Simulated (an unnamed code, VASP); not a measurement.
**Two plane-wave programs on Sb**

```
Sb
1.0
     4.05877    0.00000    0.00000
    -2.02939    3.51500    0.00000
     0.00000    0.00000   27.10000
Sb
2
Direct
  0.33333 0.66667 0.25809
  0.66667 0.33333 0.31941
```

Alike in both runs: functional revPBE; dispersion D3(BJ); k mesh 12 × 12 × 1; occupations gaussian, width 0.03 eV; no spin polarisation.

The unnamed code relaxed the structure, and its values are those at the end. VASP's run is a single point on that final structure, the one shown.

```csv
,VASP,unnamed code
version,VASP 6.6.1,unnamed code
potentials or method,"VASP PAW PBE potentials, release 64 (Sb_d_GW)","scalar-relativistic, plane waves, PAW"
plane-wave cutoff (eV),400,420
valence electrons in the cell,30,30
```

```tsv
	VASP	unnamed code	unnamed code less VASP
gap on the k mesh at the Fermi level (eV)	1.17	1.17	-0.002
least direct gap on the mesh (eV)	1.72	1.72	+0.001
```

VASP's potentials were made for PBE, not for revPBE. The unnamed code's warnings: slab cell height set, structure snapped to symmetry.

Neither program's run includes spin-orbit coupling.

Time and hardware:

|  | unnamed code | VASP |
| --- | --- | --- |
| wall time | 19 s | not given |
| run on | 2 threads | 1 core |
| processor | Arm Neoverse V2 | AMD EPYC 7R43 (Zen 3) |
| launch command | `dft run input.yaml --threads 2 --pin off --max-ram 5120MiB --backend cpu --events-out ev --progress --plain --runs-dir out` | `mpirun -np 1 vasp_std > vasp.out` |

Each run was timed once on a shared host, so it is rough. The unnamed code's time covers its whole relaxation, of 5 steps. The unnamed code was a development build.
